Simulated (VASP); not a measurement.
# Ag: relaxation of cell and atoms with PBEsol

Ag:

```
CELL_PARAMETERS angstrom
2.66000 0.00000 0.00000
0.00000 2.66000 0.00000
0.00000 0.00000 2.66000
ATOMIC_POSITIONS crystal
Ag 0.00000 0.00000 0.00000
```

This isn't the form of Ag at room conditions, which is fcc.

```yaml
Program: VASP 6.6.1
Task: relaxation of cell and atoms
Functional: PBEsol
Potentials_or_basis: VASP PAW PBE potentials, release 64 (Ag)
Cutoff: 500 eV
k_mesh: 15 × 15 × 15
Occupations: fermi-dirac, width 0.05 eV
Spin: no spin polarisation
Dipole_correction: no
Further_INCAR_settings: ALGO = Normal; EDIFF = 1e-07; IBRION = 2; EDIFFG = -0.02; NSW = 50; ISIF = 3
```

- Relaxed volume: 19.32 Å³/atom
- Relaxed cell: a = 2.683 Å, b = 2.683 Å, c = 2.683 Å, α = 90.00°, β = 90.00°, γ = 90.00°
- Space group after relaxing (to 0.1 Å): Pm-3m (No. 221)
- Energy gained by relaxing: 3.7 meV/atom
- Ionic steps: 3
- Pressure after relaxing: 0.0 GPa
- Band gap on the k mesh: zero (an odd number of electrons rules out a gap without spin polarisation)

The path:
```csv
step,energy change (eV),largest force (eV/Å),pressure (GPa),volume (Å³)
1,0.0000,0.0000,2.45,18.82
2,-0.0025,0.0000,-1.29,19.62
3,-0.0037,0.0000,0.01,19.32
```

Final structure:
```yaml
crystal:
  lattice:
    - [2.68317, 0.00000, 0.00000]
    - [0.00000, 2.68317, 0.00000]
    - [0.00000, 0.00000, 2.68317]
  atoms:
    - { symbol: Ag, position: [0.00000, 0.00000, 0.00000] }
```

Levels at points of the mesh, in eV from the Fermi level:
```
           k point  band 2  band 3  band 4  band 5  band 6  band 7  band 8  band 9
(0.00, 0.00, 0.00)   -5.99   -5.99   -2.67   -2.67   -2.67   14.47   14.47   14.47
```

Run time: 22 s on 1 thread of Intel Xeon 8481C, on a shared host, peak memory 0.14 GiB.

Caveat: the PAW data sets were made with another functional, which shifts forces and pressure a little.
